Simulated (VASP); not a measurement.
Input of a VASP 6.6.1 run:

File INCAR:

```
PREC = Accurate
ENCUT = 520
EDIFF = 1E-7
ISMEAR = 0
SIGMA = 0.02
LREAL = F
LASPH = T
NELM = 100
ALGO = Normal
ISIF = 2
LWAVE = F
LCHARG = F
GGA = PS
NBANDS = 26
KPAR = 4
```

KPOINTS

```
regular mesh
0
Gamma
  8 8 8
```

The input POSCAR:

```
Ga2PN                                   
1.0
    0.0000000000     -2.4805361939     -2.4805361939
   -2.4805361939      0.0000000000     -2.4805361939
    2.5381306184      2.5381306184     -5.0186668123
  Ga              N               P             
     2     1     1
Direct
     0.5108254847514331    0.5108254847514331    0.4675235457457009
     0.9869935657855927    0.9869935657855928    0.0390193026432211
     0.8754652160898818    0.8754652160898819    0.3736043517303540
     0.3767157333730921    0.3767157333730921    0.8698527998807239
```

The input KPOINTS_OPT:

```
path GLB1,BZGX,QFP1Z,LP
20
line-mode
reciprocal
 0.0000000000  0.0000000000  0.0000000000  G
 0.0000000000 -0.5000000000  0.0000000000  L

 0.0000000000 -0.5000000000  0.0000000000  L
 0.3750000000 -0.3125000000  0.1875000000  B1

 0.3125000000 -0.3125000000  0.5000000000  B
 0.0000000000  0.0000000000  0.5000000000  Z

 0.0000000000  0.0000000000  0.5000000000  Z
 0.0000000000  0.0000000000  0.0000000000  G

 0.0000000000  0.0000000000  0.0000000000  G
 0.3437500000 -0.3437500000  0.0000000000  X

 0.3437500000 -0.3125000000  0.3437500000  Q
 0.5000000000  0.0000000000  0.5000000000  F

 0.5000000000  0.0000000000  0.5000000000  F
 0.4687500000  0.0000000000  0.6562500000  P1

 0.4687500000  0.0000000000  0.6562500000  P1
 0.0000000000  0.0000000000  0.5000000000  Z

 0.0000000000 -0.5000000000  0.0000000000  L
 0.0000000000 -0.4687500000  0.3437500000  P
```

Potentials or basis: VASP PAW PBE potentials, release 64 (Ga_d, N, P).

Run with:

```sh
$ cat potpaw_PBE.64/Ga_d/POTCAR potpaw_PBE.64/N/POTCAR potpaw_PBE.64/P/POTCAR > POTCAR
$ mpirun -np 4 vasp_std > vasp.out
```

(1) Predict the band gap along the path.

(2) Estimate the largest force.

(3) Estimate the pressure.

Answers

(1) zero within the smearing.

(2) 0.014 eV/Å.

(3) 0.1 GPa.

Caveat: the PAW data sets were made with another functional, which shifts forces and pressure a little.

Timing: the PBEsol band structure behind this (4 atoms in its input) took 2.2 min (wall time) on 4 MPI ranks of Intel Xeon Platinum 8488C (Sapphire Rapids). The host was shared with other jobs, which can slow a run.
